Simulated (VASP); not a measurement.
Input of a VASP 6.6.1 run:

The input INCAR:

```
SYSTEM = Cl
PREC = Accurate ; ENCUT = 500
EDIFF = 1E-6 ; ISMEAR = -1
SIGMA = 0.05 ; LREAL = .False.
LASPH = .True. ; NELM = 120
ALGO = Normal ; ISIF = 2
LWAVE = .False. ; LCHARG = .False.
GGA = PS ; NBANDS = 10
GGA_COMPAT = .False.
```

KPOINTS

```
regular mesh
0
Gamma
  18 18 18
  0 0 0
```

The input POSCAR:

```
Cl
1.0
   -1.4247556947      1.4247556947      1.4247556947
    1.4247556947     -1.4247556947      1.4247556947
    1.4247556947      1.4247556947     -1.4247556947
Cl
1
Direct
    0.0000000000      0.0000000000      0.0000000000
```

Potentials or basis: VASP PAW PBE potentials, release 64 (Cl).

Run with:

```sh
$ cat potpaw_PBE.64/Cl/POTCAR > POTCAR
$ mpirun -np 1 vasp_std > vasp.out
```

**Question.** Estimate the pressure.

**Answer.** 77.8 GPa.

**Question.** What does it give for the band gap on the k mesh?

**Answer.** Zero (an odd number of electrons rules out a gap without spin polarisation).

Caveat: the cell stands under pressure; the PAW data sets were made with another functional, which shifts forces and pressure a little; an odd number of electrons without spin polarisation forces a metal; a magnetic or distorted state may lie lower.

The PBEsol single point behind this needed 14 s of wall time on one MPI rank of Intel Xeon 8481C. The host was shared with other jobs.
